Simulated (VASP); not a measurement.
# Ni (P6/mmm) in VASP: notebook, part 2 of 2

VASP 6.6.1. Earlier steps stand in the parts before.

## (3) Single point, RPBE (volume scaled by 0.88)

File INCAR:

```
ALGO = Normal
EDIFF = 1E-6
ENCUT = 520
GGA = RP
ISIF = 2
ISMEAR = -1
LASPH = True
LCHARG = True
LELF = True
LREAL = False
LVHAR = True
LWAVE = False
NBANDS = 22
NELM = 100
PREC = Accurate
SIGMA = 0.1
```

File KPOINTS:

```
k-points
0
Gamma
  10 10 15
```

File POSCAR:

```
Ni
1.0
    3.8638718521      0.0000000000      0.0000000000
   -1.9319359260      3.3462111808      0.0000000000
    0.0000000000      0.0000000000      2.3257550977
Ni
3
Direct
    0.0000000000      1.0000000000      0.0000000000
    0.3333333333      0.6666666667      0.5000000000
    0.6666666667      0.3333333333      0.5000000000
```

Potentials or basis: VASP PAW PBE potentials, release 64 (Ni).

Started as:

```sh
> cat potpaw_PBE.64/Ni/POTCAR > POTCAR
> mpirun -np 1 vasp_std > vasp.out
```

OUTCAR:

```text
EDIFF = 1E-6
   ENCUT = 520
   GGA = RP
   ISIF = 2
   ISMEAR = -1
   LASPH = True
   LREAL = False
   NELM = 100
   PREC = Accurate

 ion  position               nearest neighbor table
   1  0.000  0.000  0.000-   2 2.52   3 2.52   2 2.52   3 2.52   2 2.52   2 2.52   3 2.52   3 2.52
                             3 2.52   3 2.52   2 2.52   2 2.52
   2  0.333  0.667  0.500-   3 2.23   3 2.23   3 2.23   1 2.52   1 2.52   1 2.52   1 2.52   1 2.52
                             1 2.52
   3  0.667  0.333  0.500-   2 2.23   2 2.23   2 2.23   1 2.52   1 2.52   1 2.52   1 2.52   1 2.52
                             1 2.52

  LATTYP: Found a hexagonal cell.
 ALAT       =     3.8638718521
 C/A-ratio  =     0.6019234557

  Lattice vectors:

 A1 = (   3.8638718521,   0.0000000000,   0.0000000000)
 A2 = (  -1.9319359260,   3.3462111808,   0.0000000000)
 A3 = (   0.0000000000,   0.0000000000,   2.3257550977)

Analysis of symmetry for initial positions (statically):
=====================================================================
 Subroutine PRICEL returns:
 Original cell was already a primitive cell.

 Routine SETGRP: Setting up the symmetry group for a
 hexagonal supercell.

 Subroutine GETGRP returns: Found 24 space group operations
 (whereof 24 operations were pure point group operations)
 out of a pool of 24 trial point group operations.

The static configuration has the point symmetry D_6h.

Analysis of symmetry for dynamics (positions and initial velocities):
=====================================================================
 Subroutine PRICEL returns:
 Original cell was already a primitive cell.

 Routine SETGRP: Setting up the symmetry group for a
 hexagonal supercell.

 Subroutine GETGRP returns: Found 24 space group operations
 (whereof 24 operations were pure point group operations)
 out of a pool of 24 trial point group operations.

The dynamic configuration has the point symmetry D_6h.

 Subroutine INISYM returns: Found 24 space group operations
 (whereof 24 operations are pure point group operations),
 and found     1 'primitive' translations

----------------------------------------------------------------------------------------

                                     Primitive cell

  volume of cell :      30.0705

  direct lattice vectors                    reciprocal lattice vectors
     3.863871852  0.000000000  0.000000000     0.258807755  0.149422727  0.000000000
    -1.931935926  3.346211181  0.000000000     0.000000000  0.298845454  0.000000000
     0.000000000  0.000000000  2.325755098     0.000000000  0.000000000  0.429967885

  length of vectors
     3.863871852  3.863871852  2.325755098     0.298845454  0.298845454  0.429967885

  position of ions in fractional coordinates (direct lattice)
     0.000000000  0.000000000  0.000000000
     0.333333333  0.666666667  0.500000000
     0.666666667  0.333333333  0.500000000

  ion indices of the primitive-cell ions
   primitive index   ion index
                 1           1
                 2           2
                 3           3

----------------------------------------------------------------------------------------

 KPOINTS: k-points

Automatic generation of k-mesh.
 Grid dimensions read from file:
 generate k-points for:   10   10   15

 Generating k-lattice:

  Cartesian coordinates                     Fractional coordinates (reciprocal lattice)
     0.025880776  0.014942273  0.000000000     0.100000000  0.000000000  0.000000000
     0.000000000  0.029884545  0.000000000     0.000000000  0.100000000  0.000000000
     0.000000000  0.000000000  0.028664526     0.000000000  0.000000000  0.066666667

  Length of vectors
     0.029884545  0.029884545  0.028664526

  Shift w.r.t. Gamma in fractional coordinates (k-lattice)
     0.000000000  0.000000000  0.000000000

 Subroutine IBZKPT returns following result:
 ===========================================

 Found    112 irreducible k-points:

 Following reciprocal coordinates:
            Coordinates               Weight
  0.000000  0.000000  0.000000      1.000000
  0.100000  0.000000  0.000000      6.000000
  0.200000  0.000000  0.000000      6.000000
  0.300000  0.000000  0.000000      6.000000
  0.400000  0.000000  0.000000      6.000000
  0.500000  0.000000  0.000000      3.000000
[... 16 lines left out ...]
  0.300000  0.100000  0.066667     24.000000
  0.400000  0.100000  0.066667     24.000000
 [... further k-points ...]
   k-points           NKPTS =    112   k-points in BZ     NKDIM =    112   number of bands    NBANDS=     22
   number of dos      NEDOS =    301   number of ions     NIONS =      3
   total plane-waves  NPLWV =  16200
   dimension x,y,z NGX =    30 NGY =   30 NGZ =   18
   dimension x,y,z NGXF=    60 NGYF=   60 NGZF=   36
   ions per type =               3
   NGX,Y,Z   is equivalent  to a cutoff of  12.91, 12.91, 12.87 a.u.
   NGXF,Y,Z  is equivalent  to a cutoff of  25.82, 25.82, 25.73 a.u.
 SYSTEM =  unknown system
   PREC   = accura    normal or accurate (medium, high low for compatibility)
   ISTART =      0    job   : 0-new  1-cont  2-samecut
   ICHARG =      2    charge: 1-file 2-atom 10-const
   ISPIN  =      1    spin polarized calculation?
   LNONCOLLINEAR =      F non collinear calculations
   LSORBIT =      F    spin-orbit coupling
   LASPH  =      T    aspherical Exc in radial PAW
   ENCUT  =  520.0 eV  38.22 Ry    6.18 a.u.   7.18  7.18  4.32*2*pi/ulx,y,z
   NELM   =    100;   NELMIN=  2; NELMDL= -5     # of ELM steps
   EDIFF  = 0.1E-05   stopping-criterion for ELM
   LREAL  =      F    real-space projection
   EDIFFG = 0.1E-04   stopping-criterion for IOM
   NSW    =      0    number of steps for IOM
   IBRION =     -1    ionic relax: 0-MD 1-quasi-New 2-CG
   NFREE  =      0    steps in history (QN), initial steepest desc. (CG)
   ISIF   =      2    stress and relaxation
   ISYM   =      2    0-nonsym 1-usesym 2-fastsym
   POTIM  = 0.5000    time-step for ionic-motion
   TEBEG  =    0.0;   TEEND  =   0.0 temperature during run
   PSTRESS=    0.0 pullay stress
   NELECT =      30.0000    total number of electrons
   NUPDOWN=      -1.0000    fix difference up-down
   EMIN   =  10.00;   EMAX   =-10.00  energy-range for DOS
   EFERMI =   0.00;   METHOD = LEGACY
   ISMEAR =    -1;   SIGMA  =   0.10  broadening in eV -4-tet -1-fermi 0-gaus
   EFERMI_NEDOS =   21; number of points for ismear=-14 and -15
   IALGO  =     38    algorithm
   IMIX   =      4    mixing-type and parameters
     AMIX     =   0.40;   BMIX     =  1.00
     AMIX_MAG =   1.60;   BMIX_MAG =  1.00
  volume/ion in A,a.u.               =      10.02        67.64
  Fermi-wavevector in a.u.,A,eV,Ry     =   1.635819  3.091250 36.407879  2.675904
  Thomas-Fermi vector in A             =   2.727228
   LORBIT       =      0    0 simple, 1 ext, 2 COOP (PROOUT), +10 PAW based schemes
   GGA     = RP    functional components
   LHFCALC =     F    Hartree Fock is set to
   AEXX    =    0.0000 exact exchange contribution
   IVDW    =     0    specifies the selected vdW correction
   LEPSILON=     F    determine dielectric tensor
   LRPA    =     F    only Hartree local field effects (RPA)
 non-spin polarized calculation
  energy-cutoff  :      520.00
  volume of cell :       30.07
 maximum number of plane-waves:       825
 NGX is ok and might be reduce to    30
   NGX = 15   NGY = 15   NGZ =  9

 number of electron      30.0000021 magnetization

 Free energy of the ion-electron system (eV)
  ---------------------------------------------------
  ext. energy  EPLUGINS =         0.00000000
  ---------------------------------------------------
  free energy    TOTEN  =       -14.17733398 eV

  energy without entropy =      -13.94120202  energy(sigma->0) =      -14.05926800

 E-fermi :  10.5965     XC(G=0): -13.6150

 val. band max:       10.5932549455   @ k =   0.4000   0.2000   0.4667
 cond. band min:      10.5982519872   @ k =   0.4000   0.1000   0.0667
 fundamental gap:      0.0049970417
 Fermi energy:        10.5964627413

 k-point     1 :       0.0000    0.0000    0.0000
  band No.  band energies     occupation
      1       1.1439      2.00000
      2       6.2680      2.00000
      3       7.5245      2.00000
      4       7.5245      2.00000
      5       7.5392      2.00000
      6       7.5392      2.00000
[... 574 lines left out ...]
      6       7.6318      2.00000
[... 14 lines left out ...]
     21      27.2808      0.00000
     22      28.3831      0.00000

 [... further k-points ...]

------------------------ aborting loop because EDIFF is reached ----------------------------------------

  FORCE on cell =-STRESS in cart. coord.  units (eV):
  Direction    XX          YY          ZZ          XY          YZ          ZX
  --------------------------------------------------------------------------------------
  -------------------------------------------------------------------------------------
  Total        5.7216260      5.7216260      5.4408896      0.0000000     -0.0000000     -0.0000000
  in kB      304.8526746    304.8526746    289.8948219      0.0000000     -0.0000000     -0.0000000
  external PRESSURE =     299.8667237 kB  Pullay stress =       0.0000000 kB

 VOLUME and BASIS-vectors are now :
 -----------------------------------------------------------------------------
  energy-cutoff  :      520.00
  volume of cell :       30.07
      direct lattice vectors                 reciprocal lattice vectors
     3.863871852  0.000000000  0.000000000     0.258807755  0.149422727  0.000000000
    -1.931935926  3.346211181  0.000000000     0.000000000  0.298845454  0.000000000
     0.000000000  0.000000000  2.325755098     0.000000000  0.000000000  0.429967885

 POSITION                                       TOTAL-FORCE (eV/Angst)
 -----------------------------------------------------------------------------------
      0.00000      0.00000      0.00000        -0.000000      0.000000      0.000000
     -0.00000      2.23081      1.16288        -0.000000      0.000000     -0.000000
      1.93194      1.11540      1.16288         0.000000      0.000000      0.000000
 -----------------------------------------------------------------------------------
    total drift:                               -0.000000      0.000000      0.000000

  FREE ENERGIE OF THE ION-ELECTRON SYSTEM (eV)
  ---------------------------------------------------
  free  energy   TOTEN  =       -14.1773339789 eV

  energy  without entropy=      -13.9412020194  energy(sigma->0) =      -14.05926800
```

OSZICAR:

```text
N       E                     dE             d eps       ncg     rms          rms(c)
DAV:   1     0.165735598589E+03    0.16574E+03   -0.13713E+04  5264   0.199E+03
DAV:   2    -0.997670127239E+01   -0.17571E+03   -0.16646E+03  4940   0.317E+02
DAV:   3    -0.167691903819E+02   -0.67925E+01   -0.65266E+01  5342   0.872E+01
DAV:   4    -0.168620148981E+02   -0.92825E-01   -0.92776E-01  6518   0.914E+00
DAV:   5    -0.168641471705E+02   -0.21323E-02   -0.21322E-02  5728   0.120E+00    0.176E+01
DAV:   6    -0.149593019004E+02    0.19048E+01   -0.17474E+01  5414   0.739E+01    0.105E+01
DAV:   7    -0.168930928911E+02   -0.19338E+01   -0.18931E+01  5774   0.928E+01    0.216E+01
DAV:   8    -0.142111310008E+02    0.26820E+01   -0.72575E+00  5838   0.527E+01    0.320E+00
DAV:   9    -0.141836755138E+02    0.27455E-01   -0.24670E-01  5402   0.585E+00    0.118E+00
DAV:  10    -0.141772770639E+02    0.63984E-02   -0.12989E-02  6472   0.167E+00    0.159E-01
DAV:  11    -0.141773040595E+02   -0.26996E-04   -0.13691E-03  5776   0.598E-01    0.715E-02
DAV:  12    -0.141773423863E+02   -0.38327E-04   -0.17647E-04  6616   0.254E-01    0.375E-02
DAV:  13    -0.141773349548E+02    0.74315E-05   -0.26145E-05  6030   0.104E-01    0.561E-03
DAV:  14    -0.141773339789E+02    0.97594E-06   -0.21191E-06  3774   0.180E-02
   1 F= -.14177334E+02 E0= -.14059268E+02  d E =-.236132E+00
```

Wall time 62 s (1 thread of Intel Xeon Platinum 8259CL at 2.50GHz (Skylake/Cascade Lake), shared host); peak memory 0.18 GiB.

Results:

```yaml
Free_energy: -14.1773 eV
Pressure: 30.0 GPa
Band_gap_on_the_k_mesh: zero (band 15 reaches 11.05 eV, above the bottom of band 16 at 10.40 eV)
```

Stress tensor (GPa, compression positive):
```
30.49  0.00  0.00
 0.00 30.49  0.00
 0.00  0.00 28.99
```

Caveat: the PAW data sets were made with another functional, which shifts forces and pressure a little; the run has no spin polarisation. Spin polarisation is off, so any magnetic state and its effect on volume and gap are missing.
